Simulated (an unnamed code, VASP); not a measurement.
PtWC3 in VASP and in the unnamed code

```xyz
5
Lattice="3.9265 0.0000 0.0000 0.0000 3.9265 0.0000 0.0000 0.0000 3.9265" Properties=species:S:1:pos:R:3 pbc="T T T"
Pt    1.9633    1.9633    1.9633
W     0.0000    0.0000    0.0000
C     0.0000    1.9633    1.9633
C     1.9633    0.0000    1.9633
C     1.9633    1.9633    0.0000
```

Change from the starting cell: species swapped into the RbMgF3 type (Pm-3m, No. 221).

Alike in both runs: functional PBE; k mesh 4 × 4 × 4; occupations gaussian, width 0.1 eV; no spin polarisation.

The unnamed code relaxed the structure, and its values are those at the end. VASP's run is a single point on that final structure, the one shown.

|  | VASP | unnamed code |
| --- | --- | --- |
| version | VASP 6.6.1 | unnamed code |
| potentials or method | VASP PAW PBE potentials, release 64 (Pt, W_sv, C) | scalar-relativistic, plane waves, PAW |
| plane-wave cutoff (eV) | 600 | 420 |
| valence electrons in the cell | 36 | 44 |

|  | VASP | unnamed code | unnamed code less VASP |
| --- | --- | --- | --- |
| gap on the k mesh at the Fermi level (eV) | none | none | - |
| pressure (GPa) | 0.0 | 0.0 | -0.02 |

A gap of «none» marks a metal or a gap that the smearing closes. The functional is the same, so the differences come from potentials, cutoffs and numerics. VASP's potentials hold 36 valence electrons a cell and the unnamed code's 44, so a difference there can come from the potentials and not from the codes.

The k mesh is coarse, so the values compare programs but aren't converged. Spin-orbit coupling is off throughout.

Cost of the runs:

|  | VASP | unnamed code |
| --- | --- | --- |
| wall time | not given | 9.5 s |
| run on | 1 core | 1 thread |
| processor | Intel Xeon 8259CL | Arm Neoverse N1 |
| launch command | `mpirun -np 1 vasp_std > vasp.out` | `dft run input.yaml --threads 1 --pin off --max-ram 2048MiB --backend cpu --events-out ev --progress --plain --runs-dir out` |

Each run was timed once on a shared host, so it is rough. The unnamed code's time covers its whole relaxation, of 4 steps. The unnamed code was a development build.
